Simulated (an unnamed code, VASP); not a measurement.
## InSb3 in VASP and in the unnamed code

File INCAR:

```
PREC = Accurate ; ENCUT = 500
EDIFF = 1E-6 ; ISMEAR = 0
SIGMA = 0.15 ; LREAL = F
LASPH = T ; NELM = 120
ALGO = Normal ; ISIF = 2
LWAVE = F ; LCHARG = F
GGA = PE ; IVDW = 12
NBANDS = 22 ; GGA_COMPAT = F
```

File KPOINTS:

```
regular mesh
0
Gamma
  10 10 10
```

The input POSCAR:

```
InSb3
1.0
    4.7333130259      0.0000000000      0.0000000000
    0.0000000000      4.7333130259      0.0000000000
    0.0000000000      0.0000000000      4.7333130259
In Sb
1 3
Direct
   -0.0950708304      0.0000000000     -0.0475354152
    0.5000000000      0.0000000000      0.5000000000
    0.0000000000      0.5000000000      0.5000000000
    0.5000000000      0.5000000000      0.0000000000
```

Input for the unnamed code:

```yaml
crystal:
  lattice:
    - [4.7333130259, 0.0, 0.0]
    - [0.0, 4.7333130259, 0.0]
    - [0.0, 0.0, 4.7333130259]
  atoms:
    - { symbol: In, position: [-0.0950708304, 0.0, -0.0475354152] }
    - { symbol: Sb, position: [0.5, 0.0, 0.5] }
    - { symbol: Sb, position: [0.0, 0.5, 0.5] }
    - { symbol: Sb, position: [0.5, 0.5, 0.0] }
basis:
  ecutwfc: 420
kpoints:
  mp_grid: { grid: [10, 10, 10] }
hamiltonian:
  xc: pbe
  dispersion: d3bj
scf:
  occupations: { method: gaussian, width: 0.15 }
output:
  forces: true
  stress: true
  eigenvalues: true
```

Alike in both runs: task single point; functional PBE; dispersion D3(BJ); k mesh 10 × 10 × 10; occupations gaussian, width 0.15 eV; no spin polarisation.

|  | VASP | unnamed code |
| --- | --- | --- |
| version | VASP 6.6.1 | unnamed code |
| potentials or method | VASP PAW PBE potentials, release 64 (In_d, Sb) | scalar-relativistic, plane waves, PAW |
| plane-wave cutoff (eV) | 500 | 420 |
| valence electrons in the cell | 28 | 58 |

The unnamed code gave:

```
gap on the k mesh at the Fermi level (eV)                     : none
pressure (GPa)                                                : 1.8
traceless stress, the component that is largest in VASP (GPa) : 1.08
rms of the force components (eV/Å)                            : 0.541
```

Problem. What did VASP give for the same quantities?

Solution. gap on the k mesh at the Fermi level (eV): none; pressure (GPa): 1.7; traceless stress, the component that is largest in VASP (GPa): 1.09; rms of the force components (eV/Å): 0.543.

Atom by atom the forces differ by 0.002 eV/Å (rms over components). A gap of «none» marks a metal or a gap that the smearing closes. VASP's potentials hold 28 valence electrons a cell and the unnamed code's 58, so a difference there can come from the potentials and not from the codes.

Neither program's run includes spin-orbit coupling.

Cost of the runs:

- unnamed code: 37 s of wall time on 2 threads of an Intel Xeon at 2.7 GHz, started by `dft run input.yaml --threads 2 --pin off --max-ram 5120MiB --backend cpu --events-out ev --progress --plain --runs-dir out`.

Each run was timed once on a host shared with other jobs, which can slow it. A run may also have computed things that aren't shown. The unnamed code was a development build. These times show the scale of the cost.
